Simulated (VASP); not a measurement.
LuC, 2 atoms in the cell. Symmetry: Amm2, No. 38, orthorhombic system. Conventional cell: a = 2.950 Å, b = 3.473 Å, c = 6.015 Å, α = 90.00°, β = 90.00°, γ = 90.00°. Lu (site symmetry mm2) has 6 C at 2.48 to 2.51 Å and 2 Lu at 2.95 Å within 3.3 Å. Within 3.3 Å of C (site symmetry mm2) lie 6 Lu at 2.48 to 2.51 Å and 2 C at 2.95 Å.  This cell differs from its parent crystal: atom 1 (Lu) moved 0.02 Å along y.

- Program: VASP 6.6.1
- Task: single point
- Functional: PBE
- Potentials or basis: VASP PAW PBE potentials, release 64 (Lu, C)
- Cutoff: 520 eV
- k mesh: 12 × 12 × 10
- Occupations: gaussian, width 0.05 eV
- Spin: no spin polarisation
- Dipole correction: no
- Further INCAR settings: ALGO = Normal; EDIFF = 1e-06; NBANDS = 22

Potentials or basis: VASP PAW PBE potentials, release 64 (Lu, C).

Launch:

```bash
$ cat potpaw_PBE.64/Lu/POTCAR potpaw_PBE.64/C/POTCAR > POTCAR
$ mpirun -np 1 vasp_std > vasp.out
```

Hardware: 1 thread of AMD EPYC 7R13, with other jobs on the host.

Estimate the wall time of this run.

It took 7.4 min on 1 thread of AMD EPYC 7R13, with other jobs on the host, peak memory 0.27 GiB. Counts: scf iterations 14, k points 258.
